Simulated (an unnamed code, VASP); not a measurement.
B3P2: VASP beside the unnamed code

The input INCAR:

```
  PREC = Accurate
  ENCUT = 600
  EDIFF = 1E-6
  ISMEAR = 0
  SIGMA = 0.1
  LREAL = False
  LASPH = True
  NELM = 100
  ALGO = Normal
  ISIF = 3
  LWAVE = False
  LCHARG = False
  GGA = PE
  IBRION = 2
  NSW = 90
  EDIFFG = -0.04
```

KPOINTS

```
Automatic mesh
0
Gamma
  4 4 6
```

The input POSCAR:

```
B3P2
1.0
    4.2522404789      0.0000000000      0.0000000000
    0.6700563360      4.3386082213      0.0000000000
    0.5668391329      1.1052715734      3.3118524673
B P
3 2
Direct
    0.8710146656      0.7487710970      0.4075615158
    0.0987943022      0.6738968550      0.8108280594
    0.5495021522      0.2355344591      0.9315531183
    0.1337704155      0.4006981064      0.0681914293
    0.9980701009      0.1309334677      0.7299363531
```

Input for the unnamed code:

```yaml
crystal:
  lattice:
    - [4.2522404789, 0.0, 0.0]
    - [0.670056336, 4.3386082213, 0.0]
    - [0.5668391329, 1.1052715734, 3.3118524673]
  atoms:
    - { symbol: B, position: [0.8710146656, 0.748771097, 0.4075615158] }
    - { symbol: B, position: [0.0987943022, 0.673896855, 0.8108280594] }
    - { symbol: B, position: [0.5495021522, 0.2355344591, 0.9315531183] }
    - { symbol: P, position: [0.1337704155, 0.4006981064, 0.0681914293] }
    - { symbol: P, position: [0.9980701009, 0.1309334677, 0.7299363531] }
basis:
  ecutwfc: 420
kpoints:
  mp_grid: { grid: [4, 4, 6] }
hamiltonian:
  xc: pbe
scf:
  occupations: { method: gaussian, width: 0.1 }
  lower_state_search: "off"
output:
  forces: true
  stress: true
  eigenvalues: true
relax:
  adjacent_minimum: "off"
  f_tol: 0.04
  max_steps: 70
  cell: { stress_tol: 0.4 }
```

Alike in both runs: task relaxation of cell and atoms; functional PBE; k mesh 4 × 4 × 6; occupations gaussian, width 0.1 eV; no spin polarisation.

```csv
,VASP,unnamed code
version,VASP 6.6.1,unnamed code
potentials or method,"VASP PAW PBE potentials, release 64 (B, P)","scalar-relativistic, plane waves, PAW"
plane-wave cutoff (eV),600,420
valence electrons in the cell,19,19
```

```csv
,VASP,unnamed code,unnamed code less VASP
"gap on the k mesh at the Fermi level, each at its own relaxed structure (eV)",none,none,-
relaxed volume (Å³/atom),11.31,13.11,+1.792
relaxed length of the cell vector where the two differ most in proportion (Å),3.290,4.555,+1.2653
```

A gap of «none» marks a metal or a gap that the smearing closes. One of these differences is far larger than is usual between the two programs; its cause wasn't traced.

The k mesh is coarse, so the values compare programs but aren't converged.

Run times:

- unnamed code: 163 s of wall time on 1 thread of an Arm Neoverse V1, started by `dft run input.yaml --threads 1 --pin off --max-ram 2560MiB --backend cpu --events-out ev --progress --plain --runs-dir out`.

Each run was timed once on a host shared with other jobs, which can slow it. The unnamed code's time covers its whole relaxation, of 24 steps. The unnamed code was a development build. These times show the scale of the cost.
